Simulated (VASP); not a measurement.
# W2CN4 (Pm) in VASP: single point with PBE

Aim: the single point of W2CN4 with PBE.

Program: VASP 6.6.1. These are calculated values, not measurements. Logs are shortened: lines on timing, memory, paths and dates and some standing lists are left out, and cuts for length are marked.

## (1) The cell of the first run

The structure is monoclinic, space group Pm (No. 6). Conventional cell: a = 5.418 Å, b = 3.021 Å, c = 5.446 Å, α = 90.00°, β = 118.01°, γ = 90.00°. Within 2.4 Å of W (site symmetry m) lie 6 N at 1.82 to 2.18 Å. Within 2.6 Å of W (site symmetry m) lie 6 N at 1.95 to 2.45 Å and 1 C at 2.04 Å. C (site symmetry m) has 2 N at 1.33 to 1.35 Å within 1.8 Å. Within 2.6 Å of N (site symmetry m) lie 3 W at 1.95 to 2.18 Å. Within 1.8 Å of N (site symmetry m) lie 1 C at 1.33 Å. N (site symmetry m) has 3 W at 1.82 to 2.15 Å within 2.4 Å. N (site symmetry m) has 1 C at 1.35 Å within 1.8 Å.

The cell was generated, and may not be a known phase.

## (2) Single point, PBE, collinear spin, zero start

Input file INCAR:

```
PREC     = Accurate       # precision mode
ENCUT    = 600            # plane-wave cutoff, eV
EDIFF    = 1E-6           # SCF threshold, eV
ISMEAR   = 0              # smearing method
SIGMA    = 0.1            # smearing width, eV
LREAL    = F              # projectors in reciprocal space
LASPH    = T              # aspherical terms in the spheres
NELM     = 200            # most SCF steps
ALGO     = Normal         # electronic algorithm
ISIF     = 2              # what is computed and relaxed
LWAVE    = F              # write WAVECAR
LCHARG   = T              # write CHGCAR
ISPIN    = 2              # spin polarisation
MAGMOM   = 0 0 0 0 0 0 0  # initial moments
LORBIT   = 11             # projections on sites
LMAXMIX  = 4              # l up to which the mixer works
GGA      = PE             # functional
LELF     = T              # ELF
LVHAR    = T            
NBANDS   = 39             # bands
GGA_COMPAT= F
```

Input file KPOINTS:

```
Automatic mesh
0
Gamma
  4 6 4
```

Input file POSCAR:

```
W2CN4
1.0
    5.4179038390      0.0000000000      0.0000000000
    0.0000000000      3.0209797608      0.0000000000
   -2.5575141697      0.0000000000      4.8078916771
W C N
2 1 4
Direct
    0.9755005827      0.0000000000      0.9877732801
    0.5004955945      0.5000000000      0.4546923720
    0.8626115849      0.5000000000      0.4258627272
    0.5291652884      0.0000000000      0.6942176449
    0.9907091036      0.5000000000      0.2686581998
    0.3553272523      0.0000000000      0.1356049907
    0.9512915637      0.5000000000      0.7029907654
```

Potentials or basis: VASP PAW PBE potentials, release 64 (W_sv, C, N).

On the command line:

```sh
$ cat potpaw_PBE.64/W_sv/POTCAR potpaw_PBE.64/C/POTCAR potpaw_PBE.64/N/POTCAR > POTCAR
$ mpirun -np 1 vasp_std > vasp.out
```

OUTCAR:

```text
PREC = Accurate
   ENCUT = 600
   EDIFF = 1E-6
   ISMEAR = 0
   LREAL = F
   LASPH = T
   NELM = 200
   ISIF = 2
   ISPIN = 2
   LORBIT = 11
   GGA = PE

 ion  position               nearest neighbor table
   1  0.976  0.000  0.988-   6 1.82   5 2.12   5 2.12   7 2.12   7 2.12   4 2.18   2 3.17   2 3.17
                             2 3.21   2 3.21
   2  0.500  0.500  0.455-   4 1.95   4 1.95   3 2.04   6 2.15   6 2.15   7 2.17   5 2.45   1 3.17
                             1 3.17   1 3.21   1 3.21
   3  0.863  0.500  0.426-   5 1.33   7 1.35   2 2.04
   4  0.529  0.000  0.694-   2 1.95   2 1.95   1 2.18
   5  0.991  0.500  0.269-   3 1.33   1 2.12   1 2.12   2 2.45
   6  0.355  0.000  0.136-   1 1.82   2 2.15   2 2.15
   7  0.951  0.500  0.703-   3 1.35   1 2.12   1 2.12   2 2.17

  LATTYP: Found a simple monoclinic cell.
 ALAT       =     5.4179038390
 B/A-ratio  =     0.5575919859
 C/A-ratio  =     1.0051482654
 COS(beta)  =    -0.4696308614

  Lattice vectors:

 A1 = (   5.4179038390,   0.0000000000,   0.0000000000)
 A2 = (   0.0000000000,   3.0209797608,   0.0000000000)
 A3 = (  -2.5575141697,   0.0000000000,   4.8078916771)

Analysis of symmetry for initial positions (statically):
=====================================================================
 Subroutine PRICEL returns:
 Original cell was already a primitive cell.

 Routine SETGRP: Setting up the symmetry group for a
 simple monoclinic supercell.

 Subroutine GETGRP returns: Found  2 space group operations
 (whereof  2 operations were pure point group operations)
 out of a pool of  4 trial point group operations.

The static configuration has the point symmetry C_1h.

Analysis of symmetry for dynamics (positions and initial velocities):
=====================================================================
 Subroutine PRICEL returns:
 Original cell was already a primitive cell.

 Routine SETGRP: Setting up the symmetry group for a
 simple monoclinic supercell.

 Subroutine GETGRP returns: Found  2 space group operations
 (whereof  2 operations were pure point group operations)
 out of a pool of  4 trial point group operations.

The dynamic configuration has the point symmetry C_1h.

Analysis of structural, dynamic, and magnetic symmetry:
=====================================================================
 Subroutine PRICEL returns:
 Original cell was already a primitive cell.

 Routine SETGRP: Setting up the symmetry group for a
 simple monoclinic supercell.

 Subroutine GETGRP returns: Found  2 space group operations
[... 155 lines left out ...]

 Free energy of the ion-electron system (eV)
  ---------------------------------------------------
  ext. energy  EPLUGINS =         0.00000000
  ---------------------------------------------------
  free energy    TOTEN  =       -66.92569805 eV

  energy without entropy =      -66.91186947  energy(sigma->0) =      -66.91878376

 E-fermi :   7.0620     XC(G=0): -11.5290

 val. band max:        7.0602742109   @ k =   0.5000   0.3333   0.2500
 cond. band min:       7.0721473913   @ k =   0.2500   0.3333   0.5000
 fundamental gap:      0.0118731804
 Fermi energy:         7.0620307994

 spin component 1

 k-point     1 :       0.0000    0.0000    0.0000
  band No.  band energies     occupation
      1     -68.3927      1.00000
      2     -68.3322      1.00000
      3     -32.9860      1.00000
      4     -32.6657      1.00000
      5     -32.5377      1.00000
      6     -32.4563      1.00000
[... 973 lines left out ...]
     37      15.5359      0.00000
     38      17.3366      0.00000

 [... further k-points ...]

 spin component 2

 k-point     1 :       0.0000    0.0000    0.0000
  band No.  band energies     occupation
      1     -68.3927      1.00000
      2     -68.3322      1.00000
      3     -32.9860      1.00000
      4     -32.6657      1.00000
      5     -32.5377      1.00000
      6     -32.4563      1.00000
[... 973 lines left out ...]
     37      15.5359      0.00000
     38      17.3366      0.00000

 [... further k-points ...]

 [bands above 38 left out]

------------------------ aborting loop because EDIFF is reached ----------------------------------------

  FORCE on cell =-STRESS in cart. coord.  units (eV):
  Direction    XX          YY          ZZ          XY          YZ          ZX
  --------------------------------------------------------------------------------------
  -------------------------------------------------------------------------------------
  Total        1.0658143      0.9247761      2.2219295      0.0000000      0.0000000      0.3608663
  in kB       21.6999298     18.8283995     45.2383828      0.0000000      0.0000000      7.3472212
  external PRESSURE =      28.5889040 kB  Pullay stress =       0.0000000 kB

 VOLUME and BASIS-vectors are now :
 -----------------------------------------------------------------------------
  energy-cutoff  :      600.00
  volume of cell :       78.69
      direct lattice vectors                 reciprocal lattice vectors
     5.417903839  0.000000000  0.000000000     0.184573228  0.000000000  0.098182047
     0.000000000  3.020979761  0.000000000     0.000000000  0.331018437  0.000000000
    -2.557514170  0.000000000  4.807891677     0.000000000  0.000000000  0.207991375

 POSITION                                       TOTAL-FORCE (eV/Angst)
 -----------------------------------------------------------------------------------
      2.75892      0.00000      4.74911        -0.379358      0.000000      0.059660
      1.54875      1.51049      2.18611         0.101087      0.000000     -0.585328
      3.58440      1.51049      2.04750        -0.070466      0.000000      0.240799
      1.09150      0.00000      3.33772        -0.088650      0.000000      0.175286
      4.68047      1.51049      1.29168        -0.254745      0.000000      0.305565
      1.57832      0.00000      0.65197         0.490014      0.000000      0.434223
      3.35610      1.51049      3.37990         0.202118      0.000000     -0.630206
 -----------------------------------------------------------------------------------
    total drift:                               -0.000110     -0.000000      0.000028

  FREE ENERGIE OF THE ION-ELECTRON SYSTEM (eV)
  ---------------------------------------------------
  free  energy   TOTEN  =       -66.9256980460 eV

  energy  without entropy=      -66.9118694742  energy(sigma->0) =      -66.91878376

 total charge

# of ion       s       p       d       tot
------------------------------------------
    1        2.357   6.388   3.323  12.068
    2        2.355   6.408   3.302  12.065
    3        0.866   1.677   0.000   2.542
    4        1.275   2.460   0.000   3.735
    5        1.228   2.595   0.000   3.824
    6        1.284   2.446   0.000   3.730
    7        1.245   2.581   0.000   3.826
--------------------------------------------------
tot         10.611  24.554   6.625  41.790

 magnetization (x)

# of ion       s       p       d       tot
------------------------------------------
    1       -0.000  -0.000  -0.000  -0.000
    2       -0.000  -0.000  -0.000  -0.000
    3        0.000  -0.000   0.000   0.000
    4        0.000   0.000   0.000   0.000
    5       -0.000   0.000   0.000   0.000
    6        0.000   0.000   0.000   0.000
    7       -0.000  -0.000   0.000  -0.000
--------------------------------------------------
tot         -0.000   0.000  -0.000  -0.000
```

OSZICAR:

```text
N       E                     dE             d eps       ncg     rms          rms(c)
DAV:   1     0.557496159107E+03    0.55750E+03   -0.29912E+04  6256   0.157E+03
DAV:   2    -0.341737551956E+02   -0.59167E+03   -0.56489E+03  6802   0.471E+02
DAV:   3    -0.789541815305E+02   -0.44780E+02   -0.43814E+02  7595   0.130E+02
DAV:   4    -0.798952655384E+02   -0.94108E+00   -0.93828E+00  7411   0.192E+01
DAV:   5    -0.799079096116E+02   -0.12644E-01   -0.12642E-01  7455   0.228E+00    0.528E+01
DAV:   6    -0.692449828978E+02    0.10663E+02   -0.72342E+01  7167   0.465E+01    0.136E+01
DAV:   7    -0.673234296750E+02    0.19216E+01   -0.17167E+01  6884   0.223E+01    0.157E+01
DAV:   8    -0.669545215255E+02    0.36891E+00   -0.12744E+00  7290   0.799E+00    0.335E+00
DAV:   9    -0.669323708875E+02    0.22151E-01   -0.26720E-01  7164   0.354E+00    0.796E-01
DAV:  10    -0.669258752008E+02    0.64957E-02   -0.53712E-02  7178   0.163E+00    0.339E-01
DAV:  11    -0.669254191526E+02    0.45605E-03   -0.37935E-03  7089   0.529E-01    0.189E-01
DAV:  12    -0.669256619166E+02   -0.24276E-03   -0.80358E-04  7114   0.193E-01    0.626E-02
DAV:  13    -0.669256889191E+02   -0.27002E-04   -0.90372E-05  7678   0.667E-02    0.230E-02
DAV:  14    -0.669256948175E+02   -0.58984E-05   -0.13370E-05  7126   0.249E-02    0.110E-02
DAV:  15    -0.669256975897E+02   -0.27722E-05   -0.31796E-06  6684   0.103E-02    0.283E-03
DAV:  16    -0.669256980460E+02   -0.45632E-06   -0.41600E-07  4611   0.449E-03
   1 F= -.66925698E+02 E0= -.66918784E+02  d E =-.138286E-01  mag=    -0.0000
```

stdout:

```text
POSCAR found type information on POSCAR W C N
 POSCAR found :  3 types and       7 ions
 scaLAPACK will be used
 LDA part: xc-table for (Slater+PW92), standard interpolation
 POSCAR, INCAR and KPOINTS ok, starting setup
 FFT: planning ... GRIDC
 FFT: planning ... GRID_SOFT
 FFT: planning ... GRID
 WAVECAR not read
 entering main loop
```

Wall time 7.4 min (1 thread of Oxide Virtual Turin-like, shared host); peak memory 0.38 GiB.

What came out:

```yaml
Free_energy: -66.9257 eV
Pressure: 2.9 GPa
Largest_force: 0.662 eV/Å
Band_gap_on_the_k_mesh: zero (filled and empty bands overlap)
Net_moment: 0.00 μB per cell
Valence_electrons_inside_the_program's_atomic_spheres: W 12.07, 12.06; C 2.54; N 3.73, 3.82, 3.83 (each value once)
```

Forces on the atoms (eV/Å):
```
W   -0.379  0.000  0.060
W    0.101  0.000 -0.585
C   -0.070  0.000  0.241
N   -0.089  0.000  0.175
N   -0.255  0.000  0.306
N    0.490  0.000  0.434
N    0.202  0.000 -0.630
```

Caveat: spin-orbit coupling is left out, which moves the levels of the heavy elements.
